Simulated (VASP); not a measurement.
Wanted: the native input for a VASP 6.6.1 run.

```yaml
Task: single point
Functional: PBE
Potentials_or_basis: VASP PAW PBE potentials, release 64 (Al, Cu)
Cutoff: 520 eV
k_mesh: 8 × 8 × 8
Occupations: gaussian, width 0.1 eV
Spin: no spin polarisation
Dipole_correction: no
Further_INCAR_settings: ALGO = Fast; EDIFF = 1e-06; NBANDS = 24
```

The structure of Al3Cu2 lies in POSCAR:

```
Al3Cu2
1.0
    0.0000000000      2.1715852700     10.8579263600
    1.5355426700      0.0000000000     10.8579263600
    1.5355426700      2.1715852700      0.0000000000
Al Cu
3 2
Direct
    0.1000000000      0.1000000000      0.9000000000
    0.9000000000      0.9000000000      0.1000000000
    0.5000000000      0.5000000000      0.5000000000
    0.7000000000      0.7000000000      0.3000000000
    0.3000000000      0.3000000000      0.7000000000
```

The input as run:

INCAR

```
SYSTEM = Al3Cu2
PREC = Accurate ; ENCUT = 520
EDIFF = 1E-6 ; ISMEAR = 0
SIGMA = 0.1 ; LREAL = .False.
LASPH = .True. ; NELM = 80
ALGO = Fast ; ISIF = 2
LWAVE = .False. ; LCHARG = .False.
GGA = PE ; NBANDS = 24
```

KPOINTS

```
regular mesh
0
Gamma
  8 8 8
  0 0 0
```

Potentials or basis: VASP PAW PBE potentials, release 64 (Al, Cu).

The run is started by

```console
$ cat potpaw_PBE.64/Al/POTCAR potpaw_PBE.64/Cu/POTCAR > POTCAR
$ mpirun -np 1 vasp_std > vasp.out
```

Results of the run:

The pressure is 0.7 GPa and the largest force is 1.282 eV/Å.

Caveat: forces of over 1 eV/Å act on the atoms, so gaps and moduli don't describe the material at rest.

It took 9.8 min on 1 thread of Intel(R) Xeon(R) Platinum 8375C CPU @ 2.90GHz (Ice Lake), with other jobs on the host, peak memory 0.44 GiB.
